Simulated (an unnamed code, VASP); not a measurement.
Two plane-wave programs on BP

File INCAR:

```
PREC = Accurate
ENCUT = 520
EDIFF = 1E-6
ISMEAR = -1
SIGMA = 0.02
LREAL = F
LASPH = T
NELM = 60
ALGO = Normal
ISIF = 2
LWAVE = F
LCHARG = T
GGA = PE
LELF = T
LVHAR = T
NBANDS = 11
```

KPOINTS

```
regular mesh
0
Gamma
  10 10 10
```

Contents of POSCAR:

```
BP
1.0
   -0.0176534898      2.2733453358      2.2733453358
    2.2733453358     -0.0176534898      2.2733453358
    2.2733453358      2.2733453358     -0.0176534898
B P
1 1
Direct
   -0.0002845727     -0.0002845727     -0.0002845727
    0.2502845727      0.2502845727      0.2502845727
```

Input for the unnamed code:

```yaml
crystal:
  lattice:
    - [-0.0176534898, 2.2733453358, 2.2733453358]
    - [2.2733453358, -0.0176534898, 2.2733453358]
    - [2.2733453358, 2.2733453358, -0.0176534898]
  atoms:
    - { symbol: B, position: [-0.0002845727, -0.0002845727, -0.0002845727] }
    - { symbol: P, position: [0.2502845727, 0.2502845727, 0.2502845727] }
kpoints:
  mp_grid: { grid: [10, 10, 10] }
  band_path:
    path:
      - [0.0, 0.0, 0.0]
      - [-0.5, -0.5, 0.0]
      - [-0.375, -0.375, 0.25]
      - [-0.375, 0.0, 0.375]
      - [0.0, 0.0, 0.5]
      - [-0.5, -0.25, 0.25]
      - [0.001302, 0.414062, 0.414062]
    npoints: 1
hamiltonian:
  xc: pbe
scf:
  occupations: { method: fermi_dirac, width: 0.02 }
  n_extra_bands: 4
output:
  forces: true
  stress: true
  eigenvalues: true
  write_density: true
  write_potential: true
  elf: true
  volumetric_format: npy
```

Change from the starting cell: epitaxial_111 strain +1.0%.

Alike in both runs: task single point; functional PBE; k mesh 10 × 10 × 10; occupations fermi-dirac, width 0.02 eV; no spin polarisation.

```csv
,VASP,unnamed code
version,VASP 6.6.1,unnamed code
potentials or method,"VASP PAW PBE potentials, release 64 (B, P)","plane waves, PAW"
plane-wave cutoff (eV),520,420
valence electrons in the cell,8,8
```

```csv
,VASP,unnamed code,unnamed code less VASP
gap on the k mesh at the Fermi level (eV),1.20,1.21,+0.004
pressure (GPa),-1.9,-1.6,+0.22
"traceless stress, the component that is largest in VASP (GPa)",1.42,1.42,-0.002
rms of the force components (eV/Å),0.005,0.006,+0.0004
```

Atom by atom the forces differ by 0.000 eV/Å (rms over components).

Cost of the runs:

|  | unnamed code | VASP |
| --- | --- | --- |
| wall time | 1.6 s | not given |
| run on | 2 threads | 1 core |
| processor | AMD EPYC 7R13 (Zen 3) | Intel Xeon 8259CL |
| launch command | `dft run input.yaml --threads 2 --pin off --max-ram 29491MiB --backend cpu --events-out ev --progress --plain --runs-dir out` | `mpirun -np 1 vasp_std > vasp.out` |

Each time is that of a single run on a shared host, so it is rough. A time includes anything else that the run computed. The unnamed code was a development build.
